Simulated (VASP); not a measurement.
# CrSeS in VASP: further runs

The runs below take CrSeS through relaxation of cell and atoms, with PBE, PBEsol, LDA.

Everything below comes from runs of VASP 6.6.1. Logs are shortened: lines on timing, memory, paths and dates and some standing lists are left out, and cuts for length are marked.

## (1) The cell of the first run

The cell holds a slab with vacuum, 3 atoms: a = 3.698 Å, b = 3.698 Å, c = 18.000 Å, α = 90.00°, β = 90.00°, γ = 120.00°.

## (2) Relaxation of cell and atoms, PBE

INCAR reads:

```
PREC     = Accurate       # precision mode
ENCUT    = 600            # plane-wave cutoff, eV
EDIFF    = 1E-7           # SCF threshold, eV
ISMEAR   = -1             # smearing method
SIGMA    = 0.02           # smearing width, eV
LREAL    = F              # projectors in reciprocal space
LASPH    = T              # aspherical terms in the spheres
NELM     = 100            # most SCF steps
ALGO     = Normal         # electronic algorithm
ISIF     = 3              # what is computed and relaxed
LWAVE    = F              # write WAVECAR
LCHARG   = F              # write CHGCAR
LDIPOL   = T            
IDIPOL   = 3            
DIPOL    = 0.5 0.5 0.500
GGA      = PE             # functional
IBRION   = 2              # ionic algorithm
NSW      = 80             # ionic steps
EDIFFG   = -0.005         # ionic threshold
```

KPOINTS reads:

```
Automatic mesh
0
Gamma
  12 12 1
```

POSCAR reads:

```
CrSeS
1.0
    3.6975358700      0.0000000000      0.0000000000
   -1.8487679350      3.2021599948      0.0000000000
    0.0000000000      0.0000000000     18.0000000000
Cr S Se
1 1 1
Direct
    0.0000000000      0.0000000000      0.5000000000
    0.3333333333      0.6666666667      0.5834694130
    0.6666666667      0.3333333333      0.4165305870
```

Potentials or basis: VASP PAW PBE potentials, release 64 (Cr_pv, S, Se).

The run is started by

```
$ cat potpaw_PBE.64/Cr_pv/POTCAR potpaw_PBE.64/S/POTCAR potpaw_PBE.64/Se/POTCAR > POTCAR
$ mpirun -np 1 vasp_std > vasp.out
```

OUTCAR:

```text
PREC = Accurate
   ENCUT = 600
   EDIFF = 1E-7
   ISMEAR = -1
   LREAL = F
   LASPH = T
   NELM = 100
   ISIF = 3
   GGA = PE
   IBRION = 2
   NSW = 80
   EDIFFG = -0.005

 ion  position               nearest neighbor table
   1  0.000  0.000  0.500-   2 2.61   3 2.61   2 2.61   3 2.61   3 2.61   2 2.61
   2  0.333  0.667  0.583-   1 2.61   1 2.61   1 2.61
   3  0.667  0.333  0.417-   1 2.61   1 2.61   1 2.61

  LATTYP: Found a hexagonal cell.
 ALAT       =     3.6975358700
 C/A-ratio  =     4.8681069320

  Lattice vectors:

 A1 = (   3.6975358700,   0.0000000000,   0.0000000000)
 A2 = (  -1.8487679350,   3.2021599948,   0.0000000000)
 A3 = (   0.0000000000,   0.0000000000,  18.0000000000)

Analysis of symmetry for initial positions (statically):
=====================================================================
 Subroutine PRICEL returns:
 Original cell was already a primitive cell.

 Routine SETGRP: Setting up the symmetry group for a
 hexagonal supercell.

 Subroutine GETGRP returns: Found  6 space group operations
 (whereof  6 operations were pure point group operations)
 out of a pool of 24 trial point group operations.

The static configuration has the point symmetry C_3v.

Analysis of symmetry for dynamics (positions and initial velocities):
=====================================================================
 Subroutine PRICEL returns:
 Original cell was already a primitive cell.

 Routine SETGRP: Setting up the symmetry group for a
 hexagonal supercell.

 Subroutine GETGRP returns: Found  6 space group operations
 (whereof  6 operations were pure point group operations)
 out of a pool of 24 trial point group operations.

The dynamic configuration has the point symmetry C_3v.

 Subroutine INISYM returns: Found  6 space group operations
 (whereof  6 operations are pure point group operations),
 and found     1 'primitive' translations

----------------------------------------------------------------------------------------

                                     Primitive cell

  volume of cell :     213.1218

  direct lattice vectors                    reciprocal lattice vectors
     3.697535870  0.000000000  0.000000000     0.270450385  0.156144603  0.000000000
    -1.848767935  3.202159995  0.000000000     0.000000000  0.312289205  0.000000000
     0.000000000  0.000000000 18.000000000     0.000000000  0.000000000  0.055555556

  length of vectors
[... 102 lines left out ...]
   LORBIT       =      0    0 simple, 1 ext, 2 COOP (PROOUT), +10 PAW based schemes
   GGA     = PE    functional components
   LHFCALC =     F    Hartree Fock is set to
   AEXX    =    0.0000 exact exchange contribution
   IVDW    =     0    specifies the selected vdW correction
   LEPSILON=     F    determine dielectric tensor
   LRPA    =     F    only Hartree local field effects (RPA)
 conjugate gradient relaxation of ions
 non-spin polarized calculation
  energy-cutoff  :      600.00
  volume of cell :      213.12
 maximum number of plane-waves:      7181
 NGX is ok and might be reduce to    30
   NGX = 15   NGY = 15   NGZ = 71

--------------------------------------- Ionic step        1  -------------------------------------------

 number of electron      23.9999991 magnetization

 dipolmoment           0.000000      0.000000      0.042433 electrons x Angstroem

 Free energy of the ion-electron system (eV)
  ---------------------------------------------------
  ext. energy  EPLUGINS =         0.00000000
  ---------------------------------------------------
  free energy    TOTEN  =       -16.82577087 eV

  energy without entropy =      -16.81730123  energy(sigma->0) =      -16.82153605

------------------------ aborting loop because EDIFF is reached ----------------------------------------

  FORCE on cell =-STRESS in cart. coord.  units (eV):
  Direction    XX          YY          ZZ          XY          YZ          ZX
  --------------------------------------------------------------------------------------
  -------------------------------------------------------------------------------------
  Total       -8.3313290     -8.3313290     -5.0010548      0.0000000     -0.0000000      0.0000000
  in kB      -62.6320948    -62.6320948    -37.5962276      0.0000000     -0.0000000      0.0000000
  external PRESSURE =     -54.2868057 kB  Pullay stress =       0.0000000 kB
[... 96 lines left out ...]
  energy  without entropy=      -18.1153839360  energy(sigma->0) =      -18.11715092

 dipolmoment          -0.000000     -0.000000      0.032934 electrons x Angstroem

[... ionic steps 4 to 17 ...]

--------------------------------------- Ionic step       18  -------------------------------------------

 number of electron      24.0000001 magnetization

------------------------ aborting loop because EDIFF is reached ----------------------------------------
[... 71 lines left out ...]
 number of electron      24.0000001 magnetization

 dipolmoment           0.000000     -0.000000      0.032955 electrons x Angstroem

 Free energy of the ion-electron system (eV)
  ---------------------------------------------------
  ext. energy  EPLUGINS =         0.00000000
  ---------------------------------------------------
  free energy    TOTEN  =       -18.41747226 eV

  energy without entropy =      -18.41574937  energy(sigma->0) =      -18.41661082

 E-fermi :  -0.9430     XC(G=0):  -4.2340

 val. band max:       -1.1264416573   @ k =   0.3333   0.2500   0.0000
 cond. band min:      -0.9183429235   @ k =   0.2500   0.2500   0.0000
 fundamental gap:      0.2080987338
 Fermi energy:        -0.9430372450

 k-point     1 :       0.0000    0.0000    0.0000
  band No.  band energies     occupation
      1     -44.6114      2.00000
      2     -44.6114      2.00000
      3     -44.5429      2.00000
      4     -16.3298      2.00000
      5     -15.0503      2.00000
      6      -7.0430      2.00000
[... 340 lines left out ...]
      5     -13.4403      2.00000
      6      -6.3827      2.00000
[... 8 lines left out ...]
     15       0.8238      0.00000
     16       1.0894      0.00000

------------------------ aborting loop because EDIFF is reached ----------------------------------------

 vacuum level on the upper side and lower side of the slab       (xc-potential included)         0.251        -0.429

  FORCE on cell =-STRESS in cart. coord.  units (eV):
  Direction    XX          YY          ZZ          XY          YZ          ZX
  --------------------------------------------------------------------------------------
  -------------------------------------------------------------------------------------
  Total        0.0087184      0.0087184      0.0037312     -0.0000000      0.0000000     -0.0000000
  in kB        0.0906783      0.0906783      0.0388068     -0.0000000      0.0000000     -0.0000000
  external PRESSURE =       0.0733878 kB  Pullay stress =       0.0000000 kB
[... 18 lines left out ...]
  FREE ENERGIE OF THE ION-ELECTRON SYSTEM (eV)
  ---------------------------------------------------
  free  energy   TOTEN  =       -18.4174722574 eV

  energy  without entropy=      -18.4157493749  energy(sigma->0) =      -18.41661082

 reached required accuracy - stopping structural energy minimisation

 vacuum level on the upper side and lower side of the slab         4.185         3.486
```

It took 14 min on 1 thread of Intel Xeon 6975P-C (Granite Rapids), shared host; peak memory 0.45 GiB.

Results:

* Free energy: -18.4175 eV
* Relaxed cell: a = 3.139 Å, b = 3.139 Å, c = 18.053 Å, α = 90.00°, β = 90.00°, γ = 120.00°
* Space group after relaxing (to 0.1 Å): P3m1 (No. 156)
* Energy gained by relaxing: 530.6 meV/atom
* Ionic steps: 20
* Largest force after relaxing: 0.004 eV/Å
* Band gap on the k mesh: zero (bands 12 and 13 overlap by 0.02 eV)

Forces on the atoms (eV/Å):
```
Cr   0.000  0.000 -0.001
S    0.000  0.000  0.004
Se   0.000  0.000 -0.003
```

Step by step:
```
step  energy change (eV)  largest force (eV/Å)  pressure (GPa)  volume (Å³)
   1              0.0000                2.1766           -5.43       213.12
   2             -1.0121                3.7361            5.64       146.99
   3             -1.2931                1.7500            0.15       163.68
   4             -1.5268                0.8696            0.39       157.59
   5             -1.5283                0.9371            0.45       157.07
   6             -1.5720                0.3462           -1.01       159.27
   7             -1.5730                0.2906           -0.83       158.99
   8             -1.5900                0.2452            0.02       154.04
   9             -1.5906                0.1585           -0.12       154.79
  10             -1.5914                0.0707            0.10       153.96
  11             -1.5915                0.0505            0.06       154.13
  12             -1.5916                0.0301           -0.05       154.34
  13             -1.5917                0.0168           -0.02       154.28
  14             -1.5917                0.0177           -0.01       154.28
  15             -1.5916                0.0237           -0.03       154.31
  16             -1.5917                0.0187           -0.03       154.28
  17             -1.5917                0.0084           -0.01       154.17
  18             -1.5917                0.0012           -0.01       154.08
  19             -1.5917                0.0069            0.01       154.02
  20             -1.5917                0.0040            0.01       154.04
```

Final structure:
```yaml
crystal:
  lattice:
    - [3.13891, 0.00000, 0.00000]
    - [-1.56946, 2.71838, 0.00000]
    - [0.00000, 0.00000, 18.05335]
  atoms:
    - { symbol: Cr, position: [0.00000, 0.00000, 0.50472] }
    - { symbol: S, position: [0.33333, 0.66667, 0.58224] }
    - { symbol: Se, position: [0.66667, 0.33333, 0.41304] }
```

Caveat: the volume moved by over 15 % at a fixed basis, so the end points are rough; the relaxation moved the vacuum too, so the length across it says nothing of the material; the run has no spin polarisation.

## (3) Relaxation of cell and atoms, PBEsol

This run uses another cell than the first one.

INCAR reads:

```
PREC = Accurate
ENCUT = 600
EDIFF = 1E-6
ISMEAR = -1
SIGMA = 0.02
LREAL = False
LASPH = True
NELM = 80
ALGO = Normal
ISIF = 3
LWAVE = False
LCHARG = False
LDIPOL = True
IDIPOL = 3
DIPOL = 0.5 0.5 0.302
GGA = PS
IBRION = 2
NSW = 80
EDIFFG = -0.005
```

KPOINTS is that of step 2.

POSCAR reads:

```
CrSeS
1.0
    3.1405760111      0.0000000000      0.0000000000
   -1.5702880055      2.7198186081      0.0000000000
    0.0000000000      0.0000000000     29.8097977360
Cr S Se
1 1 1
Direct
    0.0000000000      0.0000000000      0.3047403499
    0.3333333333      0.6666666667      0.3517217541
    0.6666666667      0.3333333333      0.2492803716
```

Potentials or basis: VASP PAW PBE potentials, release 64 (Cr_pv, S, Se).

The run is started by

```
$ cat potpaw_PBE.64/Cr_pv/POTCAR potpaw_PBE.64/S/POTCAR potpaw_PBE.64/Se/POTCAR > POTCAR
$ mpirun -np 1 vasp_std > vasp.out
```

Wall time 20 min (1 thread of Intel Xeon 6975P-C (Granite Rapids), shared host); peak memory 0.56 GiB.

Results (log left out):

| Property | Result |
| --- | --- |
| Free energy | -19.8927 eV |
| Relaxed cell | a = 3.069 Å, b = 3.069 Å, c = 29.703 Å, α = 90.00°, β = 90.00°, γ = 120.00° |
| Space group after relaxing (to 0.1 Å) | P3m1 (No. 156) |
| Energy gained by relaxing | 12.4 meV/atom |
| Ionic steps | 34 |
| Largest force after relaxing | 0.005 eV/Å |
| Band gap on the k mesh | zero (bands 12 and 13 overlap by 0.01 eV) |

Forces on the atoms (eV/Å):
```
Cr   0.000  0.000  0.001
S    0.000  0.000  0.004
Se   0.000  0.000 -0.005
```

Step by step:
| step | energy change (eV) | largest force (eV/Å) | pressure (GPa) | volume (Å³) |
| --- | --- | --- | --- | --- |
| 1 | 0.0000 | 0.3639 | -0.93 | 254.63 |
| 2 | 0.0094 | 0.9180 | 1.20 | 236.90 |
| 3 | -0.0295 | 0.2001 | -0.02 | 246.12 |
| 4 | -0.0357 | 0.0822 | -0.01 | 244.64 |
| 5 | -0.0370 | 0.0765 | -0.01 | 243.61 |
| 6 | -0.0371 | 0.0246 | 0.00 | 243.43 |
| 7 | -0.0371 | 0.0058 | 0.00 | 243.48 |
| 8 | -0.0371 | 0.0068 | -0.01 | 243.48 |
| 9 | -0.0371 | 0.0094 | 0.01 | 243.39 |
| 10 | -0.0371 | 0.0097 | 0.01 | 243.37 |
| 11 | -0.0371 | 0.0090 | 0.01 | 243.37 |
| 12 | -0.0371 | 0.0062 | 0.00 | 243.36 |
| 13 | -0.0371 | 0.0030 | -0.01 | 243.33 |
| 14 | -0.0371 | 0.0187 | -0.04 | 243.28 |
| 15 | -0.0371 | 0.0065 | -0.01 | 243.32 |
| 16 | -0.0371 | 0.0044 | -0.02 | 243.33 |
| 17 | -0.0371 | 0.0032 | -0.03 | 243.33 |
| 18 | -0.0372 | 0.0039 | -0.01 | 243.32 |
| 19 | -0.0372 | 0.0043 | -0.02 | 243.32 |
| 20 | -0.0372 | 0.0041 | -0.01 | 243.31 |
| 21 | -0.0372 | 0.0046 | -0.02 | 243.29 |
| 22 | -0.0372 | 0.0058 | -0.01 | 243.26 |
| 23 | -0.0372 | 0.0081 | -0.01 | 243.18 |
| 24 | -0.0371 | 0.0109 | -0.03 | 243.04 |
| 25 | -0.0372 | 0.0194 | -0.04 | 242.75 |
| 26 | -0.0372 | 0.0117 | -0.03 | 242.55 |
| 27 | -0.0372 | 0.0178 | 0.01 | 241.93 |
| 28 | -0.0372 | 0.0167 | 0.01 | 241.96 |
| 29 | -0.0372 | 0.0086 | 0.00 | 242.25 |
| 30 | -0.0372 | 0.0085 | -0.01 | 242.40 |
| 31 | -0.0372 | 0.0094 | -0.01 | 242.29 |
| 32 | -0.0372 | 0.0086 | -0.01 | 242.26 |
| 33 | -0.0372 | 0.0063 | -0.01 | 242.26 |
| 34 | -0.0372 | 0.0050 | 0.00 | 242.25 |

Final structure:
```
CELL_PARAMETERS angstrom
3.06877 0.00000 0.00000
-1.53438 2.65763 0.00000
0.00000 0.00000 29.70296
ATOMIC_POSITIONS crystal
Cr 0.00000 0.00000 0.30471
S 0.33333 0.66667 0.35211
Se 0.66667 0.33333 0.24893
```

Levels at points of the mesh, in eV from the Fermi level:
```
           k point  band 8  band 9  band 10  band 11  band 12  band 13  band 14  band 15  band 16
(0.00, 0.00, 0.00)   -2.95   -2.95    -0.84    -0.84    -0.77     1.12     1.12     3.29     3.29
(0.50, 0.00, 0.00)   -4.10   -3.28    -3.01    -1.58    -1.09     0.24     0.69     2.70     2.71
```

Caveat: the relaxation moved the vacuum too, so the length across it says nothing of the material; the PAW data sets were made with another functional, which shifts forces and pressure a little; the run has no spin polarisation.

(Part 1 of 2 ends here.)

The gap in the log of VASP goes by the Fermi energy; the results here count the filled bands.